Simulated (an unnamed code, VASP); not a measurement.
**KBr: VASP beside the unnamed code**

Contents of INCAR:

```
SYSTEM = KBr
ALGO = Normal
EDIFF = 1E-6
ENCUT = 520
GGA = PE
ISIF = 2
ISMEAR = -1
LASPH = .TRUE.
LCHARG = .TRUE.
LELF = .TRUE.
LREAL = .FALSE.
LVHAR = .TRUE.
LWAVE = .FALSE.
NBANDS = 15
NELM = 80
PREC = Accurate
SIGMA = 0.02
```

KPOINTS

```
k-points
0
G
  6 6 6
  0 0 0
```

The input POSCAR:

```
KBr
1.0
    0.0000000000      3.6882992884      3.6882992884
    3.6882992884      0.0000000000      3.6882992884
    3.6882992884      3.6882992884      0.0000000000
K Br
1 1
Direct
    0.0000000000      0.0000000000      0.0000000000
    0.2500000000      0.2500000000      0.2500000000
```

Input for the unnamed code:

```yaml
crystal:
  lattice:
    - [0.0, 3.6882992884, 3.6882992884]
    - [3.6882992884, 0.0, 3.6882992884]
    - [3.6882992884, 3.6882992884, 0.0]
  atoms:
    - { symbol: K, position: [0.0, 0.0, 0.0] }
    - { symbol: Br, position: [0.25, 0.25, 0.25] }
kpoints:
  mp_grid: { grid: [6, 6, 6] }
  band_path:
    path:
      - [[0.0, 0.0, 0.0], [-0.5, -0.5, -2.832067533205e-34], [-0.375, -0.375, 0.25]]
      - [[-0.375, -1.481269038149e-17, 0.375], [0.0, 0.0, 0.0], [9.867597163902e-19, 9.867597163902e-19, 0.5], [-0.5, -0.25, 0.25], [-0.5, -0.5, -2.832067533205e-34]]
    npoints: 10
hamiltonian:
  xc: pbe
scf:
  occupations: { method: fermi_dirac, width: 0.02 }
  n_extra_bands: 4
output:
  forces: true
  stress: true
  eigenvalues: true
```

Alike in both runs: task single point; functional PBE; k mesh 6 × 6 × 6; occupations fermi-dirac, width 0.02 eV; no spin polarisation.

|  | VASP | unnamed code |
| --- | --- | --- |
| version | VASP 6.6.1 | unnamed code |
| potentials or method | VASP PAW PBE potentials, release 64 (K_sv, Br) | plane waves, PAW |
| plane-wave cutoff (eV) | 520 | 420 |
| valence electrons in the cell | 16 | 16 |

|  | VASP | unnamed code | unnamed code less VASP |
| --- | --- | --- | --- |
| gap on the k mesh at the Fermi level (eV) | 4.28 | 4.28 | +0.001 |
| pressure (GPa) | 0.3 | 0.3 | -0.02 |

Cost of the runs:

|  | VASP | unnamed code |
| --- | --- | --- |
| wall time | not given | 4.7 s |
| run on | 1 core | 2 threads |
| processor | Intel Xeon 6975P-C (Granite Rapids) | Arm Neoverse N1 |
| launch command | `mpirun -np 1 vasp_std > vasp.out` | `dft run input.yaml --threads 2 --pin off --max-ram 2211MiB --backend cpu --events-out ev --progress --plain --runs-dir out` |

Each time is that of a single run on a shared host, so it is rough. A run may also have computed things that aren't shown. The unnamed code was a development build. These times show the scale of the cost.
